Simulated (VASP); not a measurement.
# Ti4CN4O in VASP: single point with PBEsol

Aim: the single point of Ti4CN4O with PBEsol.

Program: VASP 6.6.1. These are calculated values, not measurements. Logs are shortened: lines on timing, memory, paths and dates and some standing lists are left out, and cuts for length are marked.

## Step 1: The cell of the first run

The cell holds a slab with vacuum, 10 atoms: a = 2.973 Å, b = 2.973 Å, c = 26.456 Å, α = 90.00°, β = 90.00°, γ = 90.00°.

## Step 2: Single point, PBEsol

Input file INCAR:

```
  PREC = Accurate
  ENCUT = 1000
  EDIFF = 1E-6
  ISMEAR = 0
  SIGMA = 0.1
  LREAL = False
  LASPH = True
  NELM = 120
  ALGO = Normal
  ISIF = 2
  LWAVE = False
  LCHARG = True
  LDIPOL = True
  IDIPOL = 3
  DIPOL = 0.5 0.5 0.485
  GGA = PS
  LELF = True
  LVHAR = True
  LVACPOTAV = True
  NBANDS = 50
  GGA_COMPAT = False
  NELMDL = -8
```

Input file KPOINTS:

```
Automatic mesh
0
Gamma
  10 10 1
```

Input file POSCAR:

```
Ti4CN4O
1.0
    2.9726300472      0.0000000000      0.0000000000
    0.0000000000      2.9726300472      0.0000000000
    0.0000000000      0.0000000000     26.4559005930
Ti N C O
4 4 1 1
Direct
    0.5000000000      0.5000000000      0.3212893838
    0.0000000000      0.0000000000      0.4007411060
    0.5000000000      0.5000000000      0.4810471062
    0.0000000000      0.0000000000      0.5630061002
    0.0000000000      0.0000000000      0.3212893838
    0.5000000000      0.5000000000      0.4007411060
    0.0000000000      0.0000000000      0.4820653553
    0.5000000000      0.5000000000      0.5566896769
    0.0000000000      0.5000000000      0.6406766049
    0.0000000000      0.5000000000      0.6840982977
```

Potentials or basis: VASP PAW PBE potentials, release 64 (Ti_sv, N_h, C_h, O_h).

The run is started by

```
cat potpaw_PBE.64/Ti_sv/POTCAR potpaw_PBE.64/N_h/POTCAR potpaw_PBE.64/C_h/POTCAR potpaw_PBE.64/O_h/POTCAR > POTCAR
mpirun -np 1 vasp_std > vasp.out
```

OUTCAR:

```text
PREC = Accurate
   ENCUT = 1000
   EDIFF = 1E-6
   ISMEAR = 0
   LREAL = False
   LASPH = True
   NELM = 120
   ISIF = 2
   GGA = PS
   NELMDL = -8

 ion  position               nearest neighbor table
   1  0.500  0.500  0.321-   5 2.10   5 2.10   5 2.10   5 2.10   6 2.10
   2  0.000  0.000  0.401-   6 2.10   6 2.10   6 2.10   6 2.10   5 2.10   7 2.15
   3  0.500  0.500  0.481-   8 2.00   7 2.10   7 2.10   7 2.10   7 2.10   6 2.12
   4  0.000  0.000  0.563-   8 2.11   8 2.11   8 2.11   8 2.11   7 2.14
   5  0.000  0.000  0.321-   1 2.10   1 2.10   1 2.10   1 2.10   2 2.10
   6  0.500  0.500  0.401-   2 2.10   2 2.10   2 2.10   2 2.10   1 2.10   3 2.12
   7  0.000  0.000  0.482-   3 2.10   3 2.10   3 2.10   3 2.10   4 2.14   2 2.15
   8  0.500  0.500  0.557-   3 2.00   4 2.11   4 2.11   4 2.11   4 2.11
   9  0.000  0.500  0.641-  10 1.15
  10  0.000  0.500  0.684-   9 1.15

  LATTYP: Found a simple tetragonal cell.
 ALAT       =     2.9726300472
 C/A-ratio  =     8.8998295021

  Lattice vectors:

 A1 = (   2.9726300472,   0.0000000000,   0.0000000000)
 A2 = (   0.0000000000,   2.9726300472,   0.0000000000)
 A3 = (   0.0000000000,   0.0000000000,  26.4559005930)

Analysis of symmetry for initial positions (statically):
=====================================================================
 Subroutine PRICEL returns:
 Original cell was already a primitive cell.

 Routine SETGRP: Setting up the symmetry group for a
 simple tetragonal supercell.

 Subroutine GETGRP returns: Found  4 space group operations
 (whereof  4 operations were pure point group operations)
 out of a pool of 16 trial point group operations.

The static configuration has the point symmetry C_2v.

Analysis of symmetry for dynamics (positions and initial velocities):
=====================================================================
 Subroutine PRICEL returns:
 Original cell was already a primitive cell.

 Routine SETGRP: Setting up the symmetry group for a
 simple tetragonal supercell.

 Subroutine GETGRP returns: Found  4 space group operations
 (whereof  4 operations were pure point group operations)
 out of a pool of 16 trial point group operations.

The dynamic configuration has the point symmetry C_2v.

 Subroutine INISYM returns: Found  4 space group operations
 (whereof  4 operations are pure point group operations),
 and found     1 'primitive' translations

----------------------------------------------------------------------------------------

                                     Primitive cell

  volume of cell :     233.7783

  direct lattice vectors                    reciprocal lattice vectors
     2.972630047  0.000000000  0.000000000     0.336402440  0.000000000  0.000000000
     0.000000000  2.972630047  0.000000000     0.000000000  0.336402440  0.000000000
     0.000000000  0.000000000 26.455900593     0.000000000  0.000000000  0.037798751

  length of vectors
     2.972630047  2.972630047 26.455900593     0.336402440  0.336402440  0.037798751

  position of ions in fractional coordinates (direct lattice)
     0.500000000  0.500000000  0.321289384
     0.000000000  0.000000000  0.400741106
     0.500000000  0.500000000  0.481047106
     0.000000000  0.000000000  0.563006100
     0.000000000  0.000000000  0.321289384
     0.500000000  0.500000000  0.400741106
     0.000000000  0.000000000  0.482065355
     0.500000000  0.500000000  0.556689677
     0.000000000  0.500000000  0.640676605
     0.000000000  0.500000000  0.684098298

  ion indices of the primitive-cell ions
   primitive index   ion index
                 1           1
                 2           2
                 3           3
                 4           4
                 5           5
                 6           6
                 7           7
                 8           8
                 9           9
                10          10

----------------------------------------------------------------------------------------

 KPOINTS: Automatic mesh

Automatic generation of k-mesh.
 Grid dimensions read from file:
 generate k-points for:   10   10    1

 Generating k-lattice:

  Cartesian coordinates                     Fractional coordinates (reciprocal lattice)
     0.033640244  0.000000000  0.000000000     0.100000000  0.000000000  0.000000000
     0.000000000  0.033640244  0.000000000     0.000000000  0.100000000  0.000000000
     0.000000000  0.000000000  0.037798751     0.000000000  0.000000000  1.000000000

  Length of vectors
     0.033640244  0.033640244  0.037798751

  Shift w.r.t. Gamma in fractional coordinates (k-lattice)
     0.000000000  0.000000000  0.000000000

 Subroutine IBZKPT returns following result:
 ===========================================

 Found     36 irreducible k-points:

 Following reciprocal coordinates:
            Coordinates               Weight
  0.000000  0.000000  0.000000      1.000000
  0.100000  0.000000  0.000000      2.000000
  0.000000  0.100000  0.000000      2.000000
  0.200000  0.000000  0.000000      2.000000
  0.000000  0.200000  0.000000      2.000000
  0.300000  0.000000  0.000000      2.000000
[... 16 lines left out ...]
 -0.200000  0.300000  0.000000      4.000000
  0.400000  0.200000  0.000000      4.000000
 [... further k-points ...]
   k-points           NKPTS =     36   k-points in BZ     NKDIM =     36   number of bands    NBANDS=     50
   number of dos      NEDOS =    301   number of ions     NIONS =     10
   total plane-waves  NPLWV = 286720
   dimension x,y,z NGX =    32 NGY =   32 NGZ =  280
   dimension x,y,z NGXF=    64 NGYF=   64 NGZF=  560
   ions per type =               4   4   1   1
   NGX,Y,Z   is equivalent  to a cutoff of  17.90, 17.90, 17.59 a.u.
   NGXF,Y,Z  is equivalent  to a cutoff of  35.79, 35.79, 35.19 a.u.
 SYSTEM =  unknown system
   PREC   = accura    normal or accurate (medium, high low for compatibility)
   ISTART =      0    job   : 0-new  1-cont  2-samecut
   ICHARG =      2    charge: 1-file 2-atom 10-const
   ISPIN  =      1    spin polarized calculation?
   LNONCOLLINEAR =      F non collinear calculations
   LSORBIT =      F    spin-orbit coupling
   LASPH  =      T    aspherical Exc in radial PAW
   ENCUT  = 1000.0 eV  73.50 Ry    8.57 a.u.   7.66  7.66 68.21*2*pi/ulx,y,z
   NELM   =    120;   NELMIN=  2; NELMDL= -8     # of ELM steps
   EDIFF  = 0.1E-05   stopping-criterion for ELM
   LREAL  =      F    real-space projection
   EDIFFG = 0.1E-04   stopping-criterion for IOM
   NSW    =      0    number of steps for IOM
   IBRION =     -1    ionic relax: 0-MD 1-quasi-New 2-CG
   NFREE  =      0    steps in history (QN), initial steepest desc. (CG)
   ISIF   =      2    stress and relaxation
   ISYM   =      2    0-nonsym 1-usesym 2-fastsym
   POTIM  = 0.5000    time-step for ionic-motion
   TEBEG  =    0.0;   TEEND  =   0.0 temperature during run
   PSTRESS=    0.0 pullay stress
   NELECT =      78.0000    total number of electrons
   NUPDOWN=      -1.0000    fix difference up-down
   EMIN   =  10.00;   EMAX   =-10.00  energy-range for DOS
   EFERMI =   0.00;   METHOD = LEGACY
   ISMEAR =     0;   SIGMA  =   0.10  broadening in eV -4-tet -1-fermi 0-gaus
   EFERMI_NEDOS =   21; number of points for ismear=-14 and -15
   IALGO  =     38    algorithm
   IMIX   =      4    mixing-type and parameters
     AMIX     =   0.40;   BMIX     =  1.00
     AMIX_MAG =   1.60;   BMIX_MAG =  1.00
  volume/ion in A,a.u.               =      23.38       157.76
  Fermi-wavevector in a.u.,A,eV,Ry     =   1.135459  2.145707 17.541556  1.289268
  Thomas-Fermi vector in A             =   2.272164
   LORBIT       =      0    0 simple, 1 ext, 2 COOP (PROOUT), +10 PAW based schemes
   GGA     = PS    functional components
   LHFCALC =     F    Hartree Fock is set to
   AEXX    =    0.0000 exact exchange contribution
   IVDW    =     0    specifies the selected vdW correction
   LEPSILON=     F    determine dielectric tensor
   LRPA    =     F    only Hartree local field effects (RPA)
 non-spin polarized calculation
 Gauss-broadening in eV      SIGMA  =   0.10
  energy-cutoff  :     1000.00
  volume of cell :      233.78
 maximum number of plane-waves:     16860
   NGX = 15   NGY = 15   NGZ =137

 dipolmoment           0.000000      0.000000     -0.718866 electrons x Angstroem

 number of electron      78.0000002 magnetization

 dipolmoment           0.000000      0.000000      0.148230 electrons x Angstroem

 Free energy of the ion-electron system (eV)
  ---------------------------------------------------
  ext. energy  EPLUGINS =         0.00000000
  ---------------------------------------------------
  free energy    TOTEN  =       -96.72002482 eV

  energy without entropy =      -96.70087871  energy(sigma->0) =      -96.71045177

 E-fermi :   1.8936     XC(G=0):  -5.8690

 val. band max:        1.8841081540   @ k =   0.1000   0.1000   0.0000
 cond. band min:       1.8944151005   @ k =   0.5000   0.2000   0.0000
 fundamental gap:      0.0103069465
 Fermi energy:         1.8935631097

 k-point     1 :       0.0000    0.0000    0.0000
  band No.  band energies     occupation
      1     -55.7515      2.00000
      2     -55.7426      2.00000
      3     -55.6327      2.00000
      4     -55.5578      2.00000
      5     -32.3493      2.00000
      6     -32.2789      2.00000
[... 42 lines left out ...]
     49       3.2694      0.00000
     50       3.4990      0.00000

 k-point     2 :       0.1000    0.0000    0.0000
  band No.  band energies     occupation
      1     -55.7473      2.00000
      2     -55.7384      2.00000
      3     -55.6287      2.00000
      4     -55.5563      2.00000
      5     -32.3396      2.00000
      6     -32.2820      2.00000
[... 42 lines left out ...]
     49       3.7287      0.00000
     50       3.7345      0.00000

 k-point     3 :       0.0000    0.1000    0.0000
  band No.  band energies     occupation
      1     -55.7472      2.00000
      2     -55.7384      2.00000
      3     -55.6287      2.00000
      4     -55.5563      2.00000
      5     -32.3395      2.00000
      6     -32.2814      2.00000
[... 42 lines left out ...]
     49       3.6487      0.00000
     50       3.7819      0.00000

 k-point     4 :       0.2000    0.0000    0.0000
  band No.  band energies     occupation
      1     -55.7362      2.00000
      2     -55.7272      2.00000
      3     -55.6177      2.00000
      4     -55.5526      2.00000
      5     -32.3225      2.00000
      6     -32.2942      2.00000
[... 999 lines left out ...]
 k-point    23 :      -0.2000    0.3000    0.0000
  band No.  band energies     occupation
      1     -55.7094      2.00000
      2     -55.7000      2.00000
      3     -55.5888      2.00000
      4     -55.5400      2.00000
      5     -32.3153      2.00000
      6     -32.2474      2.00000
[... 42 lines left out ...]
     49       3.9022      0.00000
     50       4.1794      0.00000

 k-point    24 :       0.4000    0.2000    0.0000
  band No.  band energies     occupation
      1     -55.6994      2.00000
      2     -55.6895      2.00000
      3     -55.5765      2.00000
      4     -55.5364      2.00000
      5     -32.3592      2.00000
      6     -32.3263      2.00000
[... 42 lines left out ...]
     49       4.1551      0.00000
     50       4.2492      0.00000

 [... further k-points ...]

------------------------ aborting loop because EDIFF is reached ----------------------------------------

  FORCE on cell =-STRESS in cart. coord.  units (eV):
  Direction    XX          YY          ZZ          XY          YZ          ZX
  --------------------------------------------------------------------------------------
  -------------------------------------------------------------------------------------
  Total       -3.8049018     -6.3971167     -1.7222947      0.0000000      0.0000000      0.0000000
  in kB      -26.0765275    -43.8420222    -11.8035805      0.0000000      0.0000000      0.0000000
  external PRESSURE =     -27.2407100 kB  Pullay stress =       0.0000000 kB

 VOLUME and BASIS-vectors are now :
 -----------------------------------------------------------------------------
  energy-cutoff  :     1000.00
  volume of cell :      233.78
      direct lattice vectors                 reciprocal lattice vectors
     2.972630047  0.000000000  0.000000000     0.336402440  0.000000000  0.000000000
     0.000000000  2.972630047  0.000000000     0.000000000  0.336402440  0.000000000
     0.000000000  0.000000000 26.455900593     0.000000000  0.000000000  0.037798751

 POSITION                                       TOTAL-FORCE (eV/Angst)
 -----------------------------------------------------------------------------------
      1.48632      1.48632      8.50000         0.000000      0.000000      2.109007
      0.00000      0.00000     10.60197         0.000000      0.000000     -0.106030
      1.48632      1.48632     12.72653         0.000000      0.000000     -0.011380
      0.00000      0.00000     14.89483         0.000000      0.000000      0.029520
      0.00000      0.00000      8.50000         0.000000      0.000000     -1.199851
      1.48632      1.48632     10.60197         0.000000      0.000000     -0.823370
      0.00000      0.00000     12.75347         0.000000      0.000000      0.009493
      1.48632      1.48632     14.72773         0.000000      0.000000     -0.001117
      0.00000      1.48632     16.94968         0.000000      0.000000     -0.130591
      0.00000      1.48632     18.09844         0.000000      0.000000      0.124320
 -----------------------------------------------------------------------------------
    total drift:                                0.000000     -0.000000      0.000535

  FREE ENERGIE OF THE ION-ELECTRON SYSTEM (eV)
  ---------------------------------------------------
  free  energy   TOTEN  =       -96.7200248215 eV

  energy  without entropy=      -96.7008787103  energy(sigma->0) =      -96.71045177

 vacuum level on the upper side and lower side of the slab         7.297         4.261
```

Wall time 33 min (1 thread of Intel Xeon 6975P-C (Granite Rapids), shared host); peak memory 1.3 GiB.

What came out:

```
Free energy            : -96.7200 eV
Largest force          : 2.109 eV/Å
Band gap on the k mesh : zero (bands 39 and 40 overlap by 2.40 eV)
```

Forces in eV/Å, atoms in the order of the input:
```
Ti   0.000  0.000  2.109
Ti   0.000  0.000 -0.106
Ti   0.000  0.000 -0.011
Ti   0.000  0.000  0.030
N    0.000  0.000 -1.200
N    0.000  0.000 -0.823
N    0.000  0.000  0.009
N    0.000  0.000 -0.001
C    0.000  0.000 -0.131
O    0.000  0.000  0.124
```

Caveat: the PAW data sets were made with another functional, which shifts forces and pressure a little.
